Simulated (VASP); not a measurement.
# BeAl4Tl2 (P4/mmm) in VASP: single point with PBE

Aim: the single point of BeAl4Tl2 with PBE.

All numbers are computed with VASP 6.6.1; they aren't measurements. Logs are shortened: lines on timing, memory, paths and dates and some standing lists are left out, and cuts for length are marked.

### Step 1. The cell of the first run

The structure is tetragonal, space group P4/mmm (No. 123). The conventional cell has a = 6.157 Å, b = 6.157 Å, c = 5.275 Å, α = 90.00°, β = 90.00°, γ = 90.00°. Within 4.3 Å of Be (site symmetry 4/mmm) lie 4 Tl at 3.08 Å and 16 Al at 4.25 Å. Al (site symmetry m2m) has 3 Al at 2.53 to 2.57 Å and 2 Tl at 2.92 Å within 3.3 Å. Tl (site symmetry mmm) has 4 Al at 2.92 Å and 2 Be at 3.08 Å within 3.9 Å.

The cell was generated, and may not be a known phase.

### Step 2. Single point, PBE

The input, INCAR:

```
SYSTEM = BeAl4Tl2
PREC = Accurate ; ENCUT = 600
EDIFF = 1E-6 ; ISMEAR = 0
SIGMA = 0.2 ; LREAL = .FALSE.
LASPH = .TRUE. ; NELM = 120
ALGO = Normal ; ISIF = 2
LWAVE = .FALSE. ; LCHARG = .FALSE.
GGA = PE ; NBANDS = 29
GGA_COMPAT = .FALSE.
```

The input, KPOINTS:

```
Automatic mesh
0
G
  3 3 3
  0 0 0
```

The input, POSCAR:

```
BeAl4Tl2
1.0
    6.1567476907      0.0000000000      0.0000000000
    0.0000000000      6.1567476907      0.0000000000
    0.0000000000      0.0000000000      5.2752700861
Be Al Tl
1 4 2
Direct
    0.5000000000      0.5000000000      0.5000000000
    0.2948199258      0.0000000000      0.0000000000
    0.7051800742      0.0000000000      0.0000000000
    0.0000000000      0.2948199258      0.0000000000
    0.0000000000      0.7051800742      0.0000000000
    0.0000000000      0.5000000000      0.5000000000
    0.5000000000      0.0000000000      0.5000000000
```

Potentials or basis: VASP PAW PBE potentials, release 64 (Be, Al, Tl_d).

On the command line:

```console
$ cat potpaw_PBE.64/Be/POTCAR potpaw_PBE.64/Al/POTCAR potpaw_PBE.64/Tl_d/POTCAR > POTCAR
$ mpirun -np 1 vasp_std > vasp.out
```

OUTCAR:

```text
SYSTEM = BeAl4Tl2
   PREC = Accurate
   ENCUT = 600
   EDIFF = 1E-6
   ISMEAR = 0
   LREAL = .FALSE.
   LASPH = .TRUE.
   NELM = 120
   ISIF = 2
   GGA = PE

 ion  position               nearest neighbor table
   1  0.500  0.500  0.500-   6 3.08   7 3.08   7 3.08   6 3.08
   2  0.295  0.000  0.000-   3 2.53   4 2.57   5 2.57   7 2.92   7 2.92
   3  0.705  0.000  0.000-   2 2.53   4 2.57   5 2.57   7 2.92   7 2.92
   4  0.000  0.295  0.000-   5 2.53   3 2.57   2 2.57   6 2.92   6 2.92
   5  0.000  0.705  0.000-   4 2.53   3 2.57   2 2.57   6 2.92   6 2.92
   6  0.000  0.500  0.500-   4 2.92   5 2.92   4 2.92   5 2.92   1 3.08   1 3.08
   7  0.500  0.000  0.500-   2 2.92   3 2.92   2 2.92   3 2.92   1 3.08   1 3.08

  LATTYP: Found a simple tetragonal cell.
 ALAT       =     6.1567476907
 C/A-ratio  =     0.8568273951

  Lattice vectors:

 A1 = (   6.1567476907,   0.0000000000,   0.0000000000)
 A2 = (   0.0000000000,   6.1567476907,   0.0000000000)
 A3 = (   0.0000000000,   0.0000000000,   5.2752700861)

Analysis of symmetry for initial positions (statically):
=====================================================================
 Subroutine PRICEL returns:
 Original cell was already a primitive cell.

 Routine SETGRP: Setting up the symmetry group for a
 simple tetragonal supercell.

 Subroutine GETGRP returns: Found 16 space group operations
 (whereof 16 operations were pure point group operations)
 out of a pool of 16 trial point group operations.

The static configuration has the point symmetry D_4h.

Analysis of symmetry for dynamics (positions and initial velocities):
=====================================================================
 Subroutine PRICEL returns:
 Original cell was already a primitive cell.

 Routine SETGRP: Setting up the symmetry group for a
 simple tetragonal supercell.

 Subroutine GETGRP returns: Found 16 space group operations
 (whereof 16 operations were pure point group operations)
 out of a pool of 16 trial point group operations.

The dynamic configuration has the point symmetry D_4h.

 Subroutine INISYM returns: Found 16 space group operations
 (whereof 16 operations are pure point group operations),
 and found     1 'primitive' translations

----------------------------------------------------------------------------------------

                                     Primitive cell

  volume of cell :     199.9620

  direct lattice vectors                    reciprocal lattice vectors
     6.156747691  0.000000000  0.000000000     0.162423417  0.000000000  0.000000000
     0.000000000  6.156747691  0.000000000     0.000000000  0.162423417  0.000000000
[... 85 lines left out ...]
   TEBEG  =    0.0;   TEEND  =   0.0 temperature during run
   PSTRESS=    0.0 pullay stress
   NELECT =      40.0000    total number of electrons
   NUPDOWN=      -1.0000    fix difference up-down
   EMIN   =  10.00;   EMAX   =-10.00  energy-range for DOS
   EFERMI =   0.00;   METHOD = LEGACY
   ISMEAR =     0;   SIGMA  =   0.20  broadening in eV -4-tet -1-fermi 0-gaus
   EFERMI_NEDOS =   21; number of points for ismear=-14 and -15
   IALGO  =     38    algorithm
   IMIX   =      4    mixing-type and parameters
     AMIX     =   0.40;   BMIX     =  1.00
     AMIX_MAG =   1.60;   BMIX_MAG =  1.00
  volume/ion in A,a.u.               =      28.57       192.77
  Fermi-wavevector in a.u.,A,eV,Ry     =   0.957442  1.809303 12.472388  0.916695
  Thomas-Fermi vector in A             =   2.086460
   LORBIT       =      0    0 simple, 1 ext, 2 COOP (PROOUT), +10 PAW based schemes
   GGA     = PE    functional components
   LHFCALC =     F    Hartree Fock is set to
   AEXX    =    0.0000 exact exchange contribution
   IVDW    =     0    specifies the selected vdW correction
   LEPSILON=     F    determine dielectric tensor
   LRPA    =     F    only Hartree local field effects (RPA)
 non-spin polarized calculation
 Gauss-broadening in eV      SIGMA  =   0.20
  energy-cutoff  :      600.00
  volume of cell :      199.96
 maximum number of plane-waves:      6701
 NGX is ok and might be reduce to    50

 number of electron      40.0000001 magnetization

 Free energy of the ion-electron system (eV)
  ---------------------------------------------------
  ext. energy  EPLUGINS =         0.00000000
  ---------------------------------------------------
  free energy    TOTEN  =       -17.88885123 eV

  energy without entropy =      -17.76885671  energy(sigma->0) =      -17.82885397

 E-fermi :   3.2128     XC(G=0):  -8.3623

 val. band max:        3.1985800556   @ k =   0.3333   0.0000   0.0000
 cond. band min:       3.2695797131   @ k =   0.3333   0.3333   0.0000
 fundamental gap:      0.0709996574
 Fermi energy:         3.2127928732

 k-point     1 :       0.0000    0.0000    0.0000
  band No.  band energies     occupation
      1      -8.1500      2.00000
      2      -8.1026      2.00000
      3      -8.0649      2.00000
      4      -8.0649      2.00000
      5      -7.9892      2.00000
      6      -7.9766      2.00000
[... 181 lines left out ...]
     28       7.2294      0.00000
     29       7.4375      0.00000

------------------------ aborting loop because EDIFF is reached ----------------------------------------

  FORCE on cell =-STRESS in cart. coord.  units (eV):
  Direction    XX          YY          ZZ          XY          YZ          ZX
  --------------------------------------------------------------------------------------
  -------------------------------------------------------------------------------------
  Total        0.4559528      0.4559528      0.3374756      0.0000000      0.0000000      0.0000000
  in kB        3.6532805      3.6532805      2.7039932      0.0000000      0.0000000      0.0000000
  external PRESSURE =       3.3368514 kB  Pullay stress =       0.0000000 kB

 VOLUME and BASIS-vectors are now :
 -----------------------------------------------------------------------------
  energy-cutoff  :      600.00
  volume of cell :      199.96
      direct lattice vectors                 reciprocal lattice vectors
     6.156747691  0.000000000  0.000000000     0.162423417  0.000000000  0.000000000
     0.000000000  6.156747691  0.000000000     0.000000000  0.162423417  0.000000000
     0.000000000  0.000000000  5.275270086     0.000000000  0.000000000  0.189563754

 POSITION                                       TOTAL-FORCE (eV/Angst)
 -----------------------------------------------------------------------------------
      3.07837      3.07837      2.63764         0.000000      0.000000      0.000000
      1.81513      0.00000      0.00000        -0.003883      0.000000      0.000000
      4.34162      0.00000      0.00000         0.003883      0.000000      0.000000
      0.00000      1.81513      0.00000        -0.000000     -0.003883      0.000000
      0.00000      4.34162      0.00000         0.000000      0.003883      0.000000
      0.00000      3.07837      2.63764         0.000000      0.000000      0.000000
      3.07837      0.00000      2.63764         0.000000      0.000000      0.000000
 -----------------------------------------------------------------------------------
    total drift:                                0.000000      0.000000      0.000000

  FREE ENERGIE OF THE ION-ELECTRON SYSTEM (eV)
  ---------------------------------------------------
  free  energy   TOTEN  =       -17.8888512319 eV

  energy  without entropy=      -17.7688567082  energy(sigma->0) =      -17.82885397
```

OSZICAR:

```text
N       E                     dE             d eps       ncg     rms          rms(c)
DAV:   1     0.159664817901E+03    0.15966E+03   -0.18440E+04   348   0.128E+03
DAV:   2    -0.128030224568E+02   -0.17247E+03   -0.16829E+03   391   0.228E+02
DAV:   3    -0.187585651339E+02   -0.59555E+01   -0.58435E+01   435   0.373E+01
DAV:   4    -0.188482349403E+02   -0.89670E-01   -0.89538E-01   439   0.464E+00
DAV:   5    -0.188505452474E+02   -0.23103E-02   -0.23102E-02   414   0.717E-01    0.515E+00
DAV:   6    -0.179301629093E+02    0.92038E+00   -0.25802E+00   376   0.593E+00    0.333E+00
DAV:   7    -0.178980502732E+02    0.32113E-01   -0.36066E-01   396   0.213E+00    0.192E+00
DAV:   8    -0.178892916469E+02    0.87586E-02   -0.48500E-02   402   0.799E-01    0.393E-01
DAV:   9    -0.178886050137E+02    0.68663E-03   -0.74245E-03   399   0.328E-01    0.154E-01
DAV:  10    -0.178887779172E+02   -0.17290E-03   -0.11118E-03   423   0.119E-01    0.751E-02
DAV:  11    -0.178888482531E+02   -0.70336E-04   -0.13685E-04   405   0.394E-02    0.294E-02
DAV:  12    -0.178888469230E+02    0.13300E-05   -0.80795E-05   386   0.313E-02    0.786E-03
DAV:  13    -0.178888507926E+02   -0.38696E-05   -0.13526E-05   330   0.143E-02    0.419E-03
DAV:  14    -0.178888512319E+02   -0.43924E-06   -0.95078E-07   293   0.387E-03
   1 F= -.17888851E+02 E0= -.17828854E+02  d E =-.119995E+00
```

stdout:

```text
POSCAR found type information on POSCAR BeAlTl
 POSCAR found :  3 types and       7 ions
 scaLAPACK will be used
 LDA part: xc-table for (Slater+PW92), standard interpolation
 POSCAR, INCAR and KPOINTS ok, starting setup
 FFT: planning ... GRIDC
 FFT: planning ... GRID_SOFT
 FFT: planning ... GRID
 WAVECAR not read
 entering main loop
```

Wall time 40 s (1 thread of AMD EPYC 7R13 (Zen 3), shared host); peak memory 0.29 GiB.

Results:

```
Free energy            : -17.8889 eV
Pressure               : 0.3 GPa
Largest force          : 0.004 eV/Å
Band gap on the k mesh : zero (bands 20 and 21 overlap by 0.12 eV)
```

Forces in eV/Å, atoms in the order of the input:
```
Be   0.000  0.000  0.000
Al  -0.004  0.000  0.000
Al   0.004  0.000  0.000
Al   0.000 -0.004  0.000
Al   0.000  0.004  0.000
Tl   0.000  0.000  0.000
Tl   0.000  0.000  0.000
```

Levels at points of the mesh, in eV from the Fermi level:
```
           k point  band 16  band 17  band 18  band 19  band 20  band 21  band 22  band 23  band 24  band 25
(0.00, 0.00, 0.00)    -2.22    -1.22    -0.92    -0.36    -0.31    -0.06    -0.06     0.53     2.15     2.15
```

Caveat: the k points lie up to 0.40 Å⁻¹ apart; spin-orbit coupling is left out, which moves the levels of the heavy elements.

The gap in the log of VASP goes by the Fermi energy; the results here count the filled bands.